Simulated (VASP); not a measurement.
# AlN (Pmn2_1) in VASP: notebook

AlN is run at these levels: PBE; tasks: single point.

Everything below comes from runs of VASP 6.6.1. Logs are shortened: lines on timing, memory, paths and dates and some standing lists are left out, and cuts for length are marked.

## 1. The cell of the first run

The structure is orthorhombic, space group Pmn2_1 (No. 31). The conventional cell has a = 3.114 Å, b = 10.841 Å, c = 4.403 Å, α = 90.00°, β = 90.00°, γ = 90.00°. Within 2.5 Å of Al (site symmetry m) lie 4 N at 1.91 Å. Within 2.5 Å of Al (site symmetry m) lie 4 N at 1.91 Å. Within 2.5 Å of Al (site symmetry m) lie 3 N at 1.91 Å. N (site symmetry m) has 4 Al at 1.91 Å within 2.5 Å. N (site symmetry m) has 4 Al at 1.91 Å within 2.5 Å. N (site symmetry m) has 3 Al at 1.91 Å within 2.5 Å.

## 2. Single point, PBE (the distance across one plane changed)

File INCAR:

```
SYSTEM = AlN
PREC = Accurate
ENCUT = 520
EDIFF = 1E-6
ISMEAR = 0
SIGMA = 0.05
LREAL = .FALSE.
LASPH = .TRUE.
NELM = 100
ALGO = Normal
ISIF = 2
LWAVE = .FALSE.
LCHARG = .TRUE.
GGA = PE
LELF = .TRUE.
LVHAR = .TRUE.
NBANDS = 36
```

File KPOINTS:

```
Automatic mesh
0
G
  5 7 3
  0 0 0
```

File POSCAR:

```
AlN
1.0
    4.4031742006      0.0000000000      0.0000000000
    0.0000000000      2.2015871003     -2.2015871003
    0.0000000000      7.6654214727      7.6654214727
Al N
6 6
Direct
    0.0000000000      0.0000000000      0.2153932764
    0.5000000000      0.5000000000      0.3589983676
    0.0000000000      0.0000000000      0.5026034589
    0.5000000000      0.5000000000      0.6462085502
    0.0000000000      0.0000000000      0.7898136414
    0.5000000000      0.5000000000      0.0717881851
    0.7500000000      0.0000000000      0.3589983676
    0.2500000000      0.5000000000      0.5026034589
    0.7500000000      0.0000000000      0.6462085502
    0.2500000000      0.5000000000      0.7898136414
    0.7500000000      0.0000000000      0.0717881851
    0.2500000000      0.5000000000      0.2153932764
```

Potentials or basis: VASP PAW PBE potentials, release 64 (Al, N).

On the command line:

```bash
> cat potpaw_PBE.64/Al/POTCAR potpaw_PBE.64/N/POTCAR > POTCAR
> mpirun -np 1 vasp_std > vasp.out
```

OUTCAR:

```text
SYSTEM = AlN
   PREC = Accurate
   ENCUT = 520
   EDIFF = 1E-6
   ISMEAR = 0
   LREAL = .FALSE.
   LASPH = .TRUE.
   NELM = 100
   ISIF = 2
   GGA = PE

 ion  position               nearest neighbor table
   1  0.000  0.000  0.215-   7 1.91  12 1.91  12 1.91  11 1.91   2 3.11   2 3.11   2 3.11   2 3.11
                             3 3.11   6 3.11   6 3.11   6 3.11   6 3.11
   2  0.500  0.500  0.359-  12 1.91   7 1.91   7 1.91   8 1.91   1 3.11   1 3.11   1 3.11   1 3.11
                             6 3.11   3 3.11   3 3.11   3 3.11   3 3.11   4 3.11
   3  0.000  0.000  0.503-   8 1.91   8 1.91   7 1.91   9 1.91   1 3.11   5 3.11   2 3.11   2 3.11
                             2 3.11   2 3.11   4 3.11   4 3.11   4 3.11   4 3.11
   4  0.500  0.500  0.646-  10 1.91   9 1.91   9 1.91   8 1.91   5 3.11   5 3.11   5 3.11   5 3.11
                             3 3.11   3 3.11   3 3.11   3 3.11   2 3.11
   5  0.000  0.000  0.790-   9 1.91  10 1.91  10 1.91   4 3.11   4 3.11   4 3.11   4 3.11   3 3.11

   6  0.500  0.500  0.072-  11 1.91  11 1.91  12 1.91   2 3.11   1 3.11   1 3.11   1 3.11   1 3.11

   7  0.750  0.000  0.359-   1 1.91   2 1.91   2 1.91   3 1.91
   8  0.250  0.500  0.503-   3 1.91   3 1.91   2 1.91   4 1.91
   9  0.750  0.000  0.646-   5 1.91   4 1.91   4 1.91   3 1.91
  10  0.250  0.500  0.790-   4 1.91   5 1.91   5 1.91
  11  0.750  0.000  0.072-   6 1.91   6 1.91   1 1.91
  12  0.250  0.500  0.215-   2 1.91   1 1.91   1 1.91   6 1.91

  LATTYP: Found a simple orthorhombic cell.
 ALAT       =     3.1135143360
 B/A-ratio  =     1.4142135624
 C/A-ratio  =     3.4817707061

  Lattice vectors:

 A1 = (   0.0000000000,  -2.2015871003,   2.2015871003)
 A2 = (   4.4031742006,   0.0000000000,   0.0000000000)
 A3 = (   0.0000000000,   7.6654214727,   7.6654214727)

Analysis of symmetry for initial positions (statically):
=====================================================================
 Subroutine PRICEL returns:
 Original cell was already a primitive cell.

 Routine SETGRP: Setting up the symmetry group for a
 simple orthorhombic supercell.

 Subroutine GETGRP returns: Found  4 space group operations
 (whereof  2 operations were pure point group operations)
 out of a pool of  8 trial point group operations.

The static configuration has the point symmetry C_1h.
 The point group associated with its full space group is C_2v.

Analysis of symmetry for dynamics (positions and initial velocities):
=====================================================================
 Subroutine PRICEL returns:
 Original cell was already a primitive cell.

 Routine SETGRP: Setting up the symmetry group for a
 simple orthorhombic supercell.

 Subroutine GETGRP returns: Found  4 space group operations
 (whereof  2 operations were pure point group operations)
 out of a pool of  8 trial point group operations.

The dynamic configuration has the point symmetry C_1h.
 The point group associated with its full space group is C_2v.

 Subroutine INISYM returns: Found  4 space group operations
 (whereof  2 operations are pure point group operations),
 and found     1 'primitive' translations

----------------------------------------------------------------------------------------

                                     Primitive cell

  volume of cell :     148.6168

  direct lattice vectors                    reciprocal lattice vectors
     4.403174201  0.000000000  0.000000000     0.227108889  0.000000000  0.000000000
     0.000000000  2.201587100 -2.201587100     0.000000000  0.227108889 -0.227108889
     0.000000000  7.665421473  7.665421473     0.000000000  0.065227985  0.065227985

  length of vectors
     4.403174201  3.113514336 10.840543008     0.227108889  0.321180471  0.092246302

  position of ions in fractional coordinates (direct lattice)
     0.000000000  0.000000000  0.215393276
     0.500000000  0.500000000  0.358998368
     0.000000000  0.000000000  0.502603459
     0.500000000  0.500000000  0.646208550
     0.000000000  0.000000000  0.789813641
     0.500000000  0.500000000  0.071788185
     0.750000000  0.000000000  0.358998368
     0.250000000  0.500000000  0.502603459
     0.750000000  0.000000000  0.646208550
     0.250000000  0.500000000  0.789813641
     0.750000000  0.000000000  0.071788185
     0.250000000  0.500000000  0.215393276

  ion indices of the primitive-cell ions
   primitive index   ion index
                 1           1
                 2           2
                 3           3
                 4           4
                 5           5
                 6           6
                 7           7
                 8           8
                 9           9
                10          10
                11          11
                12          12

----------------------------------------------------------------------------------------

 KPOINTS: Automatic mesh

Automatic generation of k-mesh.
 Grid dimensions read from file:
 generate k-points for:    5    7    3

 Generating k-lattice:

  Cartesian coordinates                     Fractional coordinates (reciprocal lattice)
     0.045421778  0.000000000  0.000000000     0.200000000  0.000000000  0.000000000
     0.000000000  0.032444127 -0.032444127     0.000000000  0.142857143  0.000000000
     0.000000000  0.021742662  0.021742662     0.000000000  0.000000000  0.333333333

  Length of vectors
     0.045421778  0.045882924  0.030748767

  Shift w.r.t. Gamma in fractional coordinates (k-lattice)
     0.000000000  0.000000000  0.000000000

 Subroutine IBZKPT returns following result:
 ===========================================

 Found     24 irreducible k-points:

 Following reciprocal coordinates:
            Coordinates               Weight
  0.000000  0.000000  0.000000      1.000000
  0.200000  0.000000  0.000000      2.000000
  0.400000  0.000000  0.000000      2.000000
  0.000000  0.142857  0.000000      2.000000
  0.200000  0.142857  0.000000      4.000000
  0.400000  0.142857  0.000000      4.000000
[... 16 lines left out ...]
  0.200000  0.428571  0.333333      8.000000
  0.400000  0.428571  0.333333      8.000000
   k-points           NKPTS =     24   k-points in BZ     NKDIM =     24   number of bands    NBANDS=     36
   number of dos      NEDOS =    301   number of ions     NIONS =     12
   total plane-waves  NPLWV =  72576
   dimension x,y,z NGX =    36 NGY =   24 NGZ =   84
   dimension x,y,z NGXF=    72 NGYF=   48 NGZF=  168
   ions per type =               6   6
   NGX,Y,Z   is equivalent  to a cutoff of  13.59, 12.81, 12.88 a.u.
   NGXF,Y,Z  is equivalent  to a cutoff of  27.18, 25.63, 25.76 a.u.
 SYSTEM =  AlN
   PREC   = accura    normal or accurate (medium, high low for compatibility)
   ISTART =      0    job   : 0-new  1-cont  2-samecut
   ICHARG =      2    charge: 1-file 2-atom 10-const
   ISPIN  =      1    spin polarized calculation?
   LNONCOLLINEAR =      F non collinear calculations
   LSORBIT =      F    spin-orbit coupling
   LASPH  =      T    aspherical Exc in radial PAW
   ENCUT  =  520.0 eV  38.22 Ry    6.18 a.u.   8.19  5.79 20.16*2*pi/ulx,y,z
   NELM   =    100;   NELMIN=  2; NELMDL= -5     # of ELM steps
   EDIFF  = 0.1E-05   stopping-criterion for ELM
   LREAL  =      F    real-space projection
[... 7 lines left out ...]
   TEBEG  =    0.0;   TEEND  =   0.0 temperature during run
   PSTRESS=    0.0 pullay stress
   NELECT =      48.0000    total number of electrons
   NUPDOWN=      -1.0000    fix difference up-down
   EMIN   =  10.00;   EMAX   =-10.00  energy-range for DOS
   EFERMI =   0.00;   METHOD = LEGACY
   ISMEAR =     0;   SIGMA  =   0.05  broadening in eV -4-tet -1-fermi 0-gaus
   EFERMI_NEDOS =   21; number of points for ismear=-14 and -15
   IALGO  =     38    algorithm
   IMIX   =      4    mixing-type and parameters
     AMIX     =   0.40;   BMIX     =  1.00
     AMIX_MAG =   1.60;   BMIX_MAG =  1.00
  volume/ion in A,a.u.               =      12.38        83.58
  Fermi-wavevector in a.u.,A,eV,Ry     =   1.123223  2.122584 17.165517  1.261630
  Thomas-Fermi vector in A             =   2.259888
   LORBIT       =      0    0 simple, 1 ext, 2 COOP (PROOUT), +10 PAW based schemes
   GGA     = PE    functional components
   LHFCALC =     F    Hartree Fock is set to
   AEXX    =    0.0000 exact exchange contribution
   IVDW    =     0    specifies the selected vdW correction
   LEPSILON=     F    determine dielectric tensor
   LRPA    =     F    only Hartree local field effects (RPA)
 non-spin polarized calculation
 Gauss-broadening in eV      SIGMA  =   0.05
  energy-cutoff  :      520.00
  volume of cell :      148.62
 maximum number of plane-waves:      4024
 NGX is ok and might be reduce to    36

 number of electron      47.9999993 magnetization

 Free energy of the ion-electron system (eV)
  ---------------------------------------------------
  ext. energy  EPLUGINS =         0.00000000
  ---------------------------------------------------
  free energy    TOTEN  =       -85.21941286 eV

  energy without entropy =      -85.21941286  energy(sigma->0) =      -85.21941286

 E-fermi :   4.9405     XC(G=0): -10.0590

 val. band max:        4.6733878145   @ k =   0.0000   0.2857   0.0000
 cond. band min:       6.4963535072   @ k =   0.0000   0.0000   0.0000
 fundamental gap:      1.8229656928
 Fermi energy:         4.9404946050

 k-point     1 :       0.0000    0.0000    0.0000
  band No.  band energies     occupation
      1     -10.4741      2.00000
      2      -9.8021      2.00000
      3      -8.9316      2.00000
      4      -8.2112      2.00000
      5      -7.7595      2.00000
      6      -7.6872      2.00000
[... 28 lines left out ...]
     35      13.6715      0.00000
     36      14.8606      0.00000
[... 866 lines left out ...]
      6      -7.3425      2.00000
[... 28 lines left out ...]
     35      13.9094      0.00000
     36      14.1956      0.00000

------------------------ aborting loop because EDIFF is reached ----------------------------------------

  FORCE on cell =-STRESS in cart. coord.  units (eV):
  Direction    XX          YY          ZZ          XY          YZ          ZX
  --------------------------------------------------------------------------------------
  -------------------------------------------------------------------------------------
  Total       -5.4342631     -5.0926461     -5.0926461      0.0000000     -2.7335468      0.0000000
  in kB      -58.5846006    -54.9017646    -54.9017646      0.0000000    -29.4692666      0.0000000
  external PRESSURE =     -56.1293766 kB  Pullay stress =       0.0000000 kB

 VOLUME and BASIS-vectors are now :
 -----------------------------------------------------------------------------
  energy-cutoff  :      520.00
  volume of cell :      148.62
      direct lattice vectors                 reciprocal lattice vectors
     4.403174201  0.000000000  0.000000000     0.227108889  0.000000000  0.000000000
     0.000000000  2.201587100 -2.201587100     0.000000000  0.227108889 -0.227108889
     0.000000000  7.665421473  7.665421473     0.000000000  0.065227985  0.065227985

 POSITION                                       TOTAL-FORCE (eV/Angst)
 -----------------------------------------------------------------------------------
      0.00000      1.65108      1.65108        -0.357761     -0.482744     -0.482744
      2.20159      3.85267      1.65108         0.168037     -0.011779     -0.011779
      0.00000      3.85267      3.85267         0.168037      0.011779      0.011779
      2.20159      6.05425      3.85267        -0.357761      0.482744      0.482744
      0.00000      6.05425      6.05425         2.016572     -0.326516     -0.326516
      2.20159      1.65108     -0.55051         2.016572      0.326516      0.326516
      3.30238      2.75187      2.75187        -0.013008      0.168578      0.168578
      1.10079      4.95346      2.75187        -0.013008     -0.168578     -0.168578
      3.30238      4.95346      4.95346        -0.339426      0.340930      0.340930
      1.10079      7.15505      4.95346        -1.474413      0.596569      0.596569
      3.30238      0.55029      0.55029        -1.474413     -0.596569     -0.596569
      1.10079      2.75187      0.55029        -0.339426     -0.340930     -0.340930
 -----------------------------------------------------------------------------------
    total drift:                                0.002246      0.000015      0.000015

  FREE ENERGIE OF THE ION-ELECTRON SYSTEM (eV)
  ---------------------------------------------------
  free  energy   TOTEN  =       -85.2194128596 eV

  energy  without entropy=      -85.2194128596  energy(sigma->0) =      -85.21941286
```

Run time: 1.9 min. Hardware: 1 thread of Intel Xeon Platinum 8259CL at 2.50GHz (Skylake/Cascade Lake), shared host; peak memory 0.3 GiB.

What came out:

```yaml
Free_energy: -85.2194 eV
Pressure: -5.6 GPa
Largest_force: 2.069 eV/Å
Band_gap_on_the_k_mesh: 1.82 eV (least direct gap 1.94 eV)
```

Forces in eV/Å, atoms in the order of the input:
```
Al  -0.358 -0.483 -0.483
Al   0.168 -0.012 -0.012
Al   0.168  0.012  0.012
Al  -0.358  0.483  0.483
Al   2.017 -0.327 -0.327
Al   2.017  0.327  0.327
N   -0.013  0.169  0.169
N   -0.013 -0.169 -0.169
N   -0.339  0.341  0.341
N   -1.474  0.597  0.597
N   -1.474 -0.597 -0.597
N   -0.339 -0.341 -0.341
```

Caveat: the cell differs from its parent crystal (the distance across one plane changed); the cell stands under tension; forces of over 1 eV/Å act on the atoms, so gaps and moduli don't describe the material at rest.

## 3. Single point, PBE (the distance across one plane changed)

File INCAR:

```
SYSTEM = AlN
ALGO = Normal
EDIFF = 1E-6
ENCUT = 520
GGA = PE
ISIF = 2
ISMEAR = 0
LASPH = .TRUE.
LCHARG = .FALSE.
LREAL = .FALSE.
LWAVE = .FALSE.
NBANDS = 36
NELM = 60
PREC = Accurate
SIGMA = 0.05
```

File KPOINTS:

```
k-points
0
G
  5 7 3
  0 0 0
```

File POSCAR:

```
AlN
1.0
    4.4031742006      0.0000000000      0.0000000000
    0.0000000000      2.2015871003     -2.2015871003
    0.0000000000      8.0189748633      8.0189748633
Al N
6 6
Direct
    0.0000000000      0.0000000000      0.2058966731
    0.5000000000      0.5000000000      0.3431702734
    0.0000000000      0.0000000000      0.4804438737
    0.5000000000      0.5000000000      0.6177174740
    0.0000000000      0.0000000000      0.7549910743
    0.5000000000      0.5000000000      0.0686230728
    0.7500000000      0.0000000000      0.3431702734
    0.2500000000      0.5000000000      0.4804438737
    0.7500000000      0.0000000000      0.6177174740
    0.2500000000      0.5000000000      0.7549910743
    0.7500000000      0.0000000000      0.0686230728
    0.2500000000      0.5000000000      0.2058966731
```

Potentials or basis: VASP PAW PBE potentials, release 64 (Al, N).

On the command line:

```bash
> cat potpaw_PBE.64/Al/POTCAR potpaw_PBE.64/N/POTCAR > POTCAR
> mpirun -np 1 vasp_std > vasp.out
```

Run time: 2 min. Hardware: 1 thread of Intel Xeon Platinum 8259CL at 2.50GHz (Skylake/Cascade Lake), shared host; peak memory 0.29 GiB.

Results (log left out):

```yaml
Free_energy: -84.7022 eV
Pressure: -5.1 GPa
Largest_force: 2.579 eV/Å
Band_gap_on_the_k_mesh: 1.45 eV (least direct gap 1.65 eV)
```

Forces on the atoms (eV/Å):
```
Al  -0.425 -0.486 -0.486
Al   0.187 -0.007 -0.007
Al   0.187  0.007  0.007
Al  -0.425  0.486  0.486
Al   2.336 -0.774 -0.774
Al   2.336  0.774  0.774
N   -0.010  0.193  0.193
N   -0.010 -0.193 -0.193
N   -0.403  0.360  0.360
N   -1.685  0.497  0.497
N   -1.685 -0.497 -0.497
N   -0.403 -0.360 -0.360
```

Stress tensor (GPa, compression positive):
```
-6.51  0.00  0.00
 0.00 -4.43 -1.47
 0.00 -1.47 -4.43
```

Levels at points of the mesh, in eV from the valence-band top:
```tsv
k point	band 20	band 21	band 22	band 23	band 24	band 25	band 26	band 27	band 28	band 29
(0.00, 0.00, 0.00)	-0.71	-0.37	-0.27	-0.26	-0.20	1.45	2.25	3.86	4.83	4.89
```

Caveat: the cell differs from its parent crystal (the distance across one plane changed); the cell stands under tension; forces of over 1 eV/Å act on the atoms, so gaps and moduli don't describe the material at rest.
